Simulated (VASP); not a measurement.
# Ti3Si2 (P-6m2) in VASP: a series of runs, part 2 of 2

VASP 6.6.1.

## Step 3: Single point, PBE

This run uses another cell than the first one, of 17.48 Å³/atom.

Contents of INCAR:

```
  PREC = Accurate
  ENCUT = 520
  EDIFF = 1E-7
  ISMEAR = 0
  SIGMA = 0.1
  LREAL = False
  LASPH = True
  NELM = 100
  ALGO = Normal
  ISIF = 2
  LWAVE = False
  LCHARG = False
  GGA = PE
  NBANDS = 30
```

Contents of KPOINTS:

```
regular mesh
0
Gamma
  6 6 4
```

Contents of POSCAR:

```
Ti3Si2
1.0
    4.3089893724      0.0000000000      0.0000000000
   -2.1544946862      3.7316942611      0.0000000000
    0.0000000000      0.0000000000      5.4358958623
Ti Si
3 2
Direct
    0.0000000000      0.0000000000      0.7595771411
    0.0000000000      0.0000000000      0.2404228589
    0.6666666667      0.3333333333      0.0000000000
    0.6666666667      0.3333333333      0.5000000000
    0.3333333333      0.6666666667      0.0000000000
```

Potentials or basis: VASP PAW PBE potentials, release 64 (Ti_sv, Si).

Launch:

```
$ cat potpaw_PBE.64/Ti_sv/POTCAR potpaw_PBE.64/Si/POTCAR > POTCAR
$ mpirun -np 1 vasp_std > vasp.out
```

OUTCAR:

```text
PREC = Accurate
   ENCUT = 520
   EDIFF = 1E-7
   ISMEAR = 0
   LREAL = False
   LASPH = True
   NELM = 100
   ISIF = 2
   GGA = PE

 ion  position               nearest neighbor table
   1  0.000  0.000  0.760-   2 2.61   3 2.81   5 2.81   5 2.81   3 2.81   3 2.81   5 2.81   2 2.82
                             4 2.86   4 2.86   4 2.86
   2  0.000  0.000  0.240-   1 2.61   3 2.81   5 2.81   5 2.81   3 2.81   3 2.81   5 2.81   1 2.82
                             4 2.86   4 2.86   4 2.86
   3  0.667  0.333  0.000-   5 2.49   5 2.49   5 2.49   4 2.72   4 2.72   1 2.81   2 2.81   1 2.81
                             2 2.81   1 2.81   2 2.81
   4  0.667  0.333  0.500-   3 2.72   3 2.72   1 2.86   2 2.86   1 2.86   2 2.86   1 2.86   2 2.86

   5  0.333  0.667  0.000-   3 2.49   3 2.49   3 2.49   1 2.81   2 2.81   2 2.81   1 2.81   2 2.81
                             1 2.81

  LATTYP: Found a hexagonal cell.
 ALAT       =     4.3089893724
 C/A-ratio  =     1.2615245461

  Lattice vectors:

 A1 = (   4.3089893724,   0.0000000000,   0.0000000000)
 A2 = (  -2.1544946862,   3.7316942611,   0.0000000000)
 A3 = (   0.0000000000,   0.0000000000,   5.4358958623)

Analysis of symmetry for initial positions (statically):
[... 178 lines left out ...]
 cond. band min:       7.5760689027   @ k =   0.3333  -0.0000   0.0000
 fundamental gap:      0.0473723806
 Fermi energy:         7.5287497806

 k-point     1 :       0.0000    0.0000    0.0000
  band No.  band energies     occupation
      1     -49.2334      2.00000
      2     -49.1314      2.00000
      3     -48.6665      2.00000
      4     -25.7690      2.00000
      5     -25.5394      2.00000
      6     -25.5394      2.00000
[... 682 lines left out ...]
     29       9.6900      0.00000
     30      10.0914      0.00000

------------------------ aborting loop because EDIFF is reached ----------------------------------------

  FORCE on cell =-STRESS in cart. coord.  units (eV):
  Direction    XX          YY          ZZ          XY          YZ          ZX
  --------------------------------------------------------------------------------------
  -------------------------------------------------------------------------------------
  Total       -0.0384633     -0.0384633     -0.0157357      0.0000000     -0.0000000      0.0000000
  in kB       -0.7050251     -0.7050251     -0.2884331      0.0000000     -0.0000000      0.0000000
  external PRESSURE =      -0.5661611 kB  Pullay stress =       0.0000000 kB

 VOLUME and BASIS-vectors are now :
 -----------------------------------------------------------------------------
  energy-cutoff  :      520.00
  volume of cell :       87.41
      direct lattice vectors                 reciprocal lattice vectors
     4.308989372  0.000000000  0.000000000     0.232072979  0.133987397  0.000000000
    -2.154494686  3.731694261  0.000000000     0.000000000  0.267974794  0.000000000
     0.000000000  0.000000000  5.435895862     0.000000000  0.000000000  0.183962317

 POSITION                                       TOTAL-FORCE (eV/Angst)
 -----------------------------------------------------------------------------------
      0.00000      0.00000      4.12898        -0.000000      0.000000     -0.007819
      0.00000      0.00000      1.30691        -0.000000      0.000000      0.007819
      2.15449      1.24390      0.00000        -0.000000      0.000000      0.000000
      2.15449      1.24390      2.71795        -0.000000      0.000000      0.000000
     -0.00000      2.48780      0.00000         0.000000     -0.000000      0.000000
 -----------------------------------------------------------------------------------
    total drift:                               -0.000001      0.000001     -0.000000

  FREE ENERGIE OF THE ION-ELECTRON SYSTEM (eV)
  ---------------------------------------------------
  free  energy   TOTEN  =       -35.5225051980 eV

  energy  without entropy=      -35.4855613240  energy(sigma->0) =      -35.50403326
```

stdout:

```text
POSCAR found type information on POSCAR TiSi
 POSCAR found :  2 types and       5 ions
 scaLAPACK will be used
 LDA part: xc-table for (Slater+PW92), standard interpolation
 POSCAR, INCAR and KPOINTS ok, starting setup
 FFT: planning ... GRIDC
 FFT: planning ... GRID_SOFT
 FFT: planning ... GRID
 WAVECAR not read
 entering main loop
```

It took 61 s on 1 thread of Intel Xeon Platinum 8259CL at 2.50GHz (Skylake/Cascade Lake), shared host; peak memory 0.2 GiB.

What came out:

```
Free energy            : -35.5225 eV
Pressure               : -0.1 GPa
Largest force          : 0.008 eV/Å
Band gap on the k mesh : zero (bands 22 and 23 overlap by 0.14 eV)
```

Forces in eV/Å, atoms in the order of the input:
```
Ti   0.000  0.000 -0.008
Ti   0.000  0.000  0.008
Ti   0.000  0.000  0.000
Si   0.000  0.000  0.000
Si   0.000  0.000  0.000
```

## Step 4: Single point, PBE

This run uses another cell than the first one, of 17.50 Å³/atom.

Contents of INCAR:

```
SYSTEM = Ti3Si2
PREC = Accurate
ENCUT = 520
EDIFF = 1E-7
ISMEAR = 0
SIGMA = 0.1
LREAL = .False.
LASPH = .True.
NELM = 60
ALGO = Fast
ISIF = 2
LWAVE = .False.
LCHARG = .True.
GGA = PE
LELF = .True.
LVHAR = .True.
NBANDS = 30
```

Contents of KPOINTS:

```
Automatic mesh
0
Gamma
  12 12 8
  0 0 0
```

Contents of POSCAR:

```
Ti3Si2
1.0
    4.3136011726      0.0000000000      0.0000000000
   -2.1568005863      3.7356881973      0.0000000000
    0.0000000000      0.0000000000      5.4296340159
Ti Si
3 2
Direct
    0.0000000000      0.0000000000      0.7607731770
    0.0000000000      0.0000000000      0.2392268230
    0.6666666667      0.3333333333      0.0000000000
    0.6666666667      0.3333333333      0.5000000000
    0.3333333333      0.6666666667      0.0000000000
```

Potentials or basis: VASP PAW PBE potentials, release 64 (Ti_sv, Si).

Launch:

```
$ cat potpaw_PBE.64/Ti_sv/POTCAR potpaw_PBE.64/Si/POTCAR > POTCAR
$ mpirun -np 1 vasp_std > vasp.out
```

OUTCAR:

```text
SYSTEM = Ti3Si2
   PREC = Accurate
   ENCUT = 520
   EDIFF = 1E-7
   ISMEAR = 0
   LREAL = .False.
   LASPH = .True.
   NELM = 60
   ISIF = 2
   GGA = PE

 ion  position               nearest neighbor table
   1  0.000  0.000  0.761-   2 2.60   3 2.81   5 2.81   3 2.81   5 2.81   3 2.81   5 2.81   2 2.83
                             4 2.86   4 2.86   4 2.86
   2  0.000  0.000  0.239-   1 2.60   3 2.81   5 2.81   3 2.81   5 2.81   3 2.81   5 2.81   1 2.83
                             4 2.86   4 2.86   4 2.86
   3  0.667  0.333  0.000-   5 2.49   5 2.49   5 2.49   4 2.71   4 2.71   1 2.81   2 2.81   1 2.81
[... 1003 lines left out ...]
  -------------------------------------------------------------------------------------
  Total       -0.0244415     -0.0244415     -0.0536647      0.0000000     -0.0000000     -0.0000000
  in kB       -0.4475663     -0.4475663     -0.9826937      0.0000000     -0.0000000     -0.0000000
  external PRESSURE =      -0.6259421 kB  Pullay stress =       0.0000000 kB

 VOLUME and BASIS-vectors are now :
 -----------------------------------------------------------------------------
  energy-cutoff  :      520.00
  volume of cell :       87.49
      direct lattice vectors                 reciprocal lattice vectors
     4.313601173  0.000000000  0.000000000     0.231824863  0.133844147  0.000000000
    -2.156800586  3.735688197  0.000000000     0.000000000  0.267688294  0.000000000
     0.000000000  0.000000000  5.429634016     0.000000000  0.000000000  0.184174476

 POSITION                                       TOTAL-FORCE (eV/Angst)
 -----------------------------------------------------------------------------------
      0.00000      0.00000      4.13072        -0.000000      0.000000     -0.015361
      0.00000      0.00000      1.29891         0.000000     -0.000000      0.015361
      2.15680      1.24523      0.00000         0.000000      0.000000      0.000000
      2.15680      1.24523      2.71482        -0.000000      0.000000      0.000000
     -0.00000      2.49046      0.00000        -0.000000      0.000000      0.000000
 -----------------------------------------------------------------------------------
    total drift:                               -0.000001      0.000001     -0.000000

  FREE ENERGIE OF THE ION-ELECTRON SYSTEM (eV)
  ---------------------------------------------------
  free  energy   TOTEN  =       -35.5118715791 eV

  energy  without entropy=      -35.4793833548  energy(sigma->0) =      -35.49562747
```

OSZICAR:

```text
N       E                     dE             d eps       ncg     rms          rms(c)
DAV:   1     0.516356010955E+03    0.51636E+03   -0.21939E+04  5700   0.165E+03
DAV:   2     0.235665149728E+02   -0.49279E+03   -0.48148E+03  5718   0.502E+02
DAV:   3    -0.334507665338E+02   -0.57017E+02   -0.55703E+02  9774   0.146E+02
[... 43 lines left out ...]
RMM:  47    -0.355118710344E+02   -0.45328E-06   -0.29624E-06  8675   0.774E-03    0.209E-02
RMM:  48    -0.355118713041E+02   -0.26965E-06   -0.21890E-06  7401   0.660E-03    0.210E-02
RMM:  49    -0.355118716094E+02   -0.30534E-06   -0.18601E-06  8147   0.635E-03    0.210E-02
RMM:  50    -0.355118716807E+02   -0.71313E-07   -0.13591E-06  6674   0.539E-03    0.209E-02
RMM:  51    -0.355118715187E+02    0.16199E-06   -0.11217E-06  7362   0.529E-03    0.214E-02
RMM:  52    -0.355118715791E+02   -0.60429E-07   -0.91129E-07  6335   0.463E-03
   1 F= -.35511872E+02 E0= -.35495627E+02  d E =-.324882E-01
```

stdout:

```text
POSCAR found type information on POSCAR TiSi
 POSCAR found :  2 types and       5 ions
[... 40 lines left out ...]
 num prob  num prob  num prob  num prob  num prob  num prob  num prob  num prob  num prob  num prob  num prob  num prob  num prob  num prob  num prob  num prob  num prob WARNING in EDDRMM: call to ZHEGV failed, returncode =   6  3     15
 num prob  num prob  num prob  num prob  num prob  num prob  num prob  num prob  num prob  num prob  num prob  num prob  num prob  num prob  num prob  num prob  num prob  num prob  num prob  num prob  num prob  num prob  num prob  num prob  num prob RMM:  40    -0.355118675745E+02   -0.99208E-06   -0.11243E-05  7822   0.131E-02    0.224E-02
 num p
```

It took 15 min on 1 thread of Intel Xeon Platinum 8259CL at 2.50GHz (Skylake/Cascade Lake), shared host; peak memory 0.33 GiB.

Results:

| Quantity | Value |
| --- | --- |
| Free energy | -35.5119 eV |
| Pressure | -0.1 GPa |
| Largest force | 0.015 eV/Å |
| Band gap on the k mesh | zero (bands 22 and 23 overlap by 0.60 eV) |

Forces on the atoms (eV/Å):
```
Ti   0.000  0.000 -0.015
Ti   0.000  0.000  0.015
Ti   0.000  0.000  0.000
Si   0.000  0.000  0.000
Si   0.000  0.000  0.000
```

## Step 5: Single point, PBE, collinear spin

This run uses another cell than the first one, of 17.48 Å³/atom.

Contents of INCAR:

```
PREC = Accurate ; ENCUT = 520
EDIFF = 1E-7 ; ISMEAR = 0
SIGMA = 0.1 ; LREAL = False
LASPH = True ; NELM = 150
ALGO = Normal ; ISIF = 2
LWAVE = False ; LCHARG = True
ISPIN = 2 ; MAGMOM = 1 1 1 0 0
LORBIT = 11 ; LMAXMIX = 4
GGA = PE ; LELF = True
LVHAR = True ; NBANDS = 34
```

Contents of KPOINTS:

```
regular mesh
0
Gamma
  6 6 4
```

Contents of POSCAR:

```
Ti3Si2
1.0
    4.3089893724      0.0000000000      0.0000000000
   -2.1544946862      3.7316942611      0.0000000000
    0.0000000000      0.0000000000      5.4358958623
Ti Si
3 2
Direct
    0.0000000000      0.0000000000      0.7595771411
    0.0000000000      0.0000000000      0.2404228589
    0.6666666667      0.3333333333      0.0000000000
    0.6666666667      0.3333333333      0.5000000000
    0.3333333333      0.6666666667      0.0000000000
```

Launch:

```
$ cat potpaw_PBE.64/Ti_sv/POTCAR potpaw_PBE.64/Si/POTCAR > POTCAR
$ mpirun -np 1 vasp_std > vasp.out
```

Run time: 2.2 min. Hardware: 1 thread of Intel Xeon Platinum 8259CL at 2.50GHz (Skylake/Cascade Lake), shared host; peak memory 0.27 GiB.

It converged, with:

```
Free energy                                           : -35.5246 eV
Pressure                                              : 0.0 GPa
Largest force                                         : 0.045 eV/Å
Net moment                                            : 0.48 μB per cell
Site moments                                          : Ti +0.10, +0.17 (each value once); Si +0.00, -0.00 μB
Valence electrons inside the program's atomic spheres : Ti 10.24, 10.45 (each value once); Si 1.61, 1.69
```

Forces on the atoms (eV/Å):
```
Ti   0.000  0.000 -0.045
Ti   0.000  0.000  0.045
Ti   0.000  0.000  0.000
Si   0.000  0.000  0.000
Si   0.000  0.000  0.000
```

Levels at points of the mesh, in eV from the Fermi level:
Spin up:
| k point | band 19 | band 20 | band 21 | band 22 | band 23 | band 24 | band 25 | band 26 |
| --- | --- | --- | --- | --- | --- | --- | --- | --- |
| (0.00, 0.00, 0.00) | -0.84 | -0.84 | -0.70 | -0.70 | 0.18 | 0.18 | 2.25 | 2.33 |
| (0.50, 0.00, 0.00) | -1.62 | -1.30 | -1.27 | -0.20 | 0.02 | 0.10 | 1.02 | 1.59 |
| (0.00, 0.00, 0.50) | -1.71 | -0.69 | -0.20 | -0.20 | 0.47 | 0.47 | 0.92 | 1.67 |
| (0.50, 0.00, 0.50) | -1.40 | -0.67 | -0.54 | -0.24 | 0.46 | 0.60 | 0.82 | 1.02 |
Spin down:
```csv
k point,band 20,band 21,band 22,band 23,band 24,band 25
"(0.00, 0.00, 0.00)",-0.69,-0.59,-0.59,0.24,0.24,2.31
"(0.50, 0.00, 0.00)",-1.25,-1.23,-0.01,0.12,0.23,1.11
"(0.00, 0.00, 0.50)",-0.67,-0.02,-0.02,0.56,0.56,0.98
"(0.50, 0.00, 0.50)",-0.51,-0.51,-0.04,0.59,0.71,0.89
```

Caveat: a moment this small can come from the mesh or the smearing.

## Step 6: Relaxation of cell and atoms, PBE

This run uses another cell than the first one, of 17.48 Å³/atom.

Contents of INCAR:

```
PREC = Accurate ; ENCUT = 600
EDIFF = 1E-6 ; ISMEAR = 0
SIGMA = 0.1 ; LREAL = False
LASPH = True ; NELM = 80
ALGO = Fast ; ISIF = 3
LWAVE = False ; LCHARG = False
GGA = PE ; IBRION = 2
NSW = 100 ; EDIFFG = -0.01
```

Contents of KPOINTS:

```
regular mesh
0
Gamma
  12 12 8
```

POSCAR is that of step 5.

Potentials or basis: VASP PAW PBE potentials, release 64 (Ti_sv, Si).

Launch:

```
$ cat potpaw_PBE.64/Ti_sv/POTCAR potpaw_PBE.64/Si/POTCAR > POTCAR
$ mpirun -np 1 vasp_std > vasp.out
```

Wall time 54 min (1 thread of Intel Xeon Platinum 8259CL at 2.50GHz (Skylake/Cascade Lake), shared host); peak memory 0.41 GiB.

Results (log left out):

| Item | Value |
| --- | --- |
| Free energy | -35.5181 eV |
| Relaxed volume | 17.50 Å³/atom |
| Relaxed cell | a = 4.314 Å, b = 4.314 Å, c = 5.430 Å, α = 90.00°, β = 90.00°, γ = 120.00° |
| Space group after relaxing (to 0.1 Å) | P-6m2 (No. 187) |
| Energy gained by relaxing | 69.0 meV/atom |
| Ionic steps | 9 |
| Pressure after relaxing | -0.1 GPa |
| Band gap on the k mesh | zero (bands 22 and 23 overlap by 0.17 eV) |

The path:
```
step  energy change (eV)  largest force (eV/Å)  pressure (GPa)  volume (Å³)
   1              0.0000                0.0634           -0.45        87.41
   2             -0.3183                0.0147            0.86        86.79
   3             -0.3447                0.0444            0.27        87.16
   4             -0.3447                0.0513            0.23        87.23
   5             -0.3448                0.0603            0.10        87.32
   6             -0.3451                0.0227            0.13        87.30
   7             -0.3451                0.0188            0.19        87.29
   8             -0.3451                0.0041            0.17        87.30
   9             -0.3452                0.0018           -0.05        87.51
```

Final structure:
```
CELL_PARAMETERS angstrom
4.31367 0.00000 0.00000
-2.15683 3.73575 0.00000
0.00000 0.00000 5.43039
ATOMIC_POSITIONS crystal
Ti 0.00000 0.00000 0.76067
Ti 0.00000 0.00000 0.23933
Ti 0.66667 0.33333 0.00000
Si 0.66667 0.33333 0.50000
Si 0.33333 0.66667 0.00000
```

Levels at points of the mesh, in eV from the Fermi level:
| k point | band 18 | band 19 | band 20 | band 21 | band 22 | band 23 | band 24 | band 25 | band 26 |
| --- | --- | --- | --- | --- | --- | --- | --- | --- | --- |
| (0.00, 0.00, 0.00) | -1.23 | -0.75 | -0.75 | -0.63 | -0.63 | 0.22 | 0.22 | 2.29 | 2.41 |
| (0.50, 0.00, 0.00) | -1.62 | -1.59 | -1.25 | -1.24 | -0.09 | 0.08 | 0.18 | 1.08 | 1.66 |
| (0.00, 0.00, 0.50) | -1.66 | -1.66 | -0.66 | -0.10 | -0.10 | 0.56 | 0.56 | 0.96 | 1.70 |
| (0.50, 0.00, 0.50) | -1.88 | -1.37 | -0.59 | -0.50 | -0.12 | 0.56 | 0.68 | 0.86 | 1.11 |

## Step 7: Overview

| task | spin | cell | k mesh | cutoff (eV) | gap on the mesh (eV) | pressure (GPa) | largest force (eV/Å) |
| --- | --- | --- | --- | --- | --- | --- | --- |
| single point | off | a = 4.017, b = 4.017, c = 4.933 Å, angles 90.0, 90.0, 120.0°, 5 atoms, atomic positions A | 6 × 6 × 4 | 520 | none | 41.0 | 0.36 |
| single point | off | a = 4.309, b = 4.309, c = 5.436 Å, angles 90.0, 90.0, 120.0°, 5 atoms, atomic positions B | 6 × 6 × 4 | 520 | none | -0.1 | 0.01 |
| single point | off | a = 4.314, b = 4.314, c = 5.430 Å, angles 90.0, 90.0, 120.0°, 5 atoms, atomic positions C | 12 × 12 × 8 | 520 | none | -0.1 | 0.02 |
| single point | collinear | a = 4.309, b = 4.309, c = 5.436 Å, angles 90.0, 90.0, 120.0°, 5 atoms, atomic positions B | 6 × 6 × 4 | 520 | none | 0.0 | 0.05 |
| relaxation of cell and atoms | off | relaxed from a = 4.309, b = 4.309, c = 5.436 Å, angles 90.0, 90.0, 120.0°, 5 atoms, atomic positions B | 12 × 12 × 8 | 600 | none | -0.1 | - |

Alike in all rows: level PBE; potentials or basis VASP PAW PBE potentials, release 64 (Ti_sv, Si); smearing gaussian 0.1 eV.

Caveats: the cell stands under pressure (at least some runs); a moment this small can come from the mesh or the smearing (at least some runs).

Total energies depend on the potentials used, so only differences within one code and one set of settings carry meaning.

The gap in the log of VASP goes by the Fermi energy; the results here count the filled bands.